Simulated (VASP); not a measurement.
# SiO2 (Fm-3m) in VASP: notebook, part 2 of 2

VASP 6.6.1. Earlier steps stand in the parts before.

**6. Single point, LDA (volume scaled by 1.000 of the coarse rest volume)**

INCAR reads:

```
PREC = Accurate
ENCUT = 600
EDIFF = 1E-6
ISMEAR = 0
SIGMA = 0.02
LREAL = F
LASPH = T
NELM = 120
ALGO = Normal
ISIF = 2
LWAVE = F
LCHARG = F
NBANDS = 15
GGA_COMPAT = F
```

KPOINTS reads:

```
regular mesh
0
Gamma
  10 10 10
```

POSCAR reads:

```
SiO2
1.0
    0.0000000000      2.2540000000      2.2540000000
    2.2540000000      0.0000000000      2.2540000000
    2.2540000000      2.2540000000      0.0000000000
Si O
1 2
Direct
    0.0000000000      0.0000000000      0.0000000000
    0.2500000000      0.2500000000      0.2500000000
    0.7500000000      0.7500000000      0.7500000000
```

Potentials or basis: VASP PAW LDA potentials, release 64 (Si, O).

Run with:

```
cat potpaw_LDA.64/Si/POTCAR potpaw_LDA.64/O/POTCAR > POTCAR
mpirun -np 1 vasp_std > vasp.out
```

OUTCAR:

```text
PREC = Accurate
   ENCUT = 600
   EDIFF = 1E-6
   ISMEAR = 0
   LREAL = F
   LASPH = T
   NELM = 120
   ISIF = 2

 ion  position               nearest neighbor table
   1  0.000  0.000  0.000-   2 1.95   3 1.95   3 1.95   3 1.95   3 1.95   2 1.95   2 1.95   2 1.95

   2  0.250  0.250  0.250-   1 1.95   1 1.95   1 1.95   1 1.95
   3  0.750  0.750  0.750-   1 1.95   1 1.95   1 1.95   1 1.95

  LATTYP: Found a face centered cubic cell.
 ALAT       =     4.5080000000

  Lattice vectors:

 A1 = (   0.0000000000,   2.2540000000,   2.2540000000)
 A2 = (   2.2540000000,   0.0000000000,   2.2540000000)
 A3 = (   2.2540000000,   2.2540000000,   0.0000000000)

Analysis of symmetry for initial positions (statically):
=====================================================================
 Subroutine PRICEL returns:
 Original cell was already a primitive cell.

 Routine SETGRP: Setting up the symmetry group for a
 face centered cubic supercell.

 Subroutine GETGRP returns: Found 48 space group operations
 (whereof 48 operations were pure point group operations)
 out of a pool of 48 trial point group operations.

The static configuration has the point symmetry O_h .
[... 172 lines left out ...]
  band No.  band energies     occupation
      1     -13.2646      2.00000
      2      -5.9608      2.00000
      3       3.7400      2.00000
      4       3.7400      2.00000
      5       3.7400      2.00000
      6       7.3934      2.00000
      7       7.3934      2.00000
      8       7.3934      2.00000
      9      12.1693      0.00000
     10      15.4727      0.00000
     11      15.4727      0.00000
     12      15.4727      0.00000
     13      21.9101      0.00000
     14      21.9101      0.00000
[... 401 lines left out ...]
      2      -7.8220      2.00000
      3      -0.1827      2.00000
      4       1.7797      2.00000
      5       1.8179      2.00000
      6       8.0759      2.00000
      7       8.2547      2.00000
      8       8.3409      2.00000
      9      12.4299      0.00000
     10      17.0142      0.00000
     11      20.7615      0.00000
     12      20.8358      0.00000
     13      21.9413      0.00000
     14      25.0791      0.00000
     15      29.2826      0.00000

 [... further k-points ...]
[... 5 lines left out ...]
  --------------------------------------------------------------------------------------
  -------------------------------------------------------------------------------------
  Total        0.0979430      0.0979430      0.0979430      0.0000000      0.0000000     -0.0000000
  in kB        6.8516065      6.8516065      6.8516065      0.0000000      0.0000000     -0.0000000
  external PRESSURE =       6.8516065 kB  Pullay stress =       0.0000000 kB

 VOLUME and BASIS-vectors are now :
 -----------------------------------------------------------------------------
  energy-cutoff  :      600.00
  volume of cell :       22.90
      direct lattice vectors                 reciprocal lattice vectors
     0.000000000  2.254000000  2.254000000    -0.221827862  0.221827862  0.221827862
     2.254000000  0.000000000  2.254000000     0.221827862 -0.221827862  0.221827862
     2.254000000  2.254000000  0.000000000     0.221827862  0.221827862 -0.221827862

 POSITION                                       TOTAL-FORCE (eV/Angst)
 -----------------------------------------------------------------------------------
      0.00000      0.00000      0.00000        -0.000000     -0.000000     -0.000000
      1.12700      1.12700      1.12700        -0.000000     -0.000000     -0.000000
      3.38100      3.38100      3.38100         0.000000      0.000000      0.000000
 -----------------------------------------------------------------------------------
    total drift:                                0.000000      0.000000      0.000000

  FREE ENERGIE OF THE ION-ELECTRON SYSTEM (eV)
  ---------------------------------------------------
  free  energy   TOTEN  =       -22.7312313216 eV

  energy  without entropy=      -22.7312313216  energy(sigma->0) =      -22.73123132
```

OSZICAR:

```text
N       E                     dE             d eps       ncg     rms          rms(c)
DAV:   1     0.544641129806E+02    0.54464E+02   -0.94001E+03  1442   0.113E+03
DAV:   2    -0.232250607905E+02   -0.77689E+02   -0.68375E+02  1867   0.234E+02
DAV:   3    -0.255694774347E+02   -0.23444E+01   -0.23335E+01  1718   0.380E+01
DAV:   4    -0.255783345495E+02   -0.88571E-02   -0.88565E-02  1760   0.275E+00
DAV:   5    -0.255783804557E+02   -0.45906E-04   -0.45906E-04  1746   0.191E-01    0.112E+01
DAV:   6    -0.227883903026E+02    0.27900E+01   -0.53224E+00  1515   0.215E+01    0.441E+00
DAV:   7    -0.227594562783E+02    0.28934E-01   -0.29571E-01  1732   0.440E+00    0.176E+00
DAV:   8    -0.227339845364E+02    0.25472E-01   -0.19923E-02  1571   0.142E+00    0.486E-01
DAV:   9    -0.227312316707E+02    0.27529E-02   -0.17621E-03  1718   0.427E-01    0.152E-01
DAV:  10    -0.227312333971E+02   -0.17264E-05   -0.20897E-04  1634   0.114E-01    0.269E-02
DAV:  11    -0.227312312948E+02    0.21023E-05   -0.59968E-06  1774   0.223E-02    0.170E-02
DAV:  12    -0.227312313216E+02   -0.26825E-07   -0.88074E-07  1188   0.907E-03
   1 F= -.22731231E+02 E0= -.22731231E+02  d E =-.115890E-20
```

It took 11 s on 1 thread of Intel Xeon 6975P-C (Granite Rapids), shared host; peak memory 0.14 GiB.

Results:

```yaml
Free_energy: -22.7312 eV
Pressure: 0.7 GPa
Band_gap_on_the_k_mesh: 1.83 eV, direct
```

**7. Summary**

```csv
cell,k mesh,smearing,gap on the mesh (eV),pressure (GPa)
"a = 3.185 Å, angles 60.0°, 3 atoms",6 × 6 × 6,gaussian 0.05 eV,1.83,1.3
"a = 3.188 Å, angles 60.0°, 3 atoms",6 × 6 × 6,gaussian 0.05 eV,1.83,0.7
"a = 3.261 Å, angles 60.0°, 3 atoms",6 × 6 × 6,gaussian 0.05 eV,1.53,-17.5
"a = 3.028 Å, angles 60.0°, 3 atoms",8 × 8 × 8,gaussian 0.05 eV,1.84,66.5
"a = 3.188 Å, angles 60.0°, 3 atoms",10 × 10 × 10,gaussian 0.02 eV,1.83,0.7
```

Alike in all rows: task single point; level LDA; potentials or basis VASP PAW LDA potentials, release 64 (Si, O); no spin polarisation; cutoff (eV) 600.

Total energies depend on the potentials used, so only differences within one code and one set of settings carry meaning.
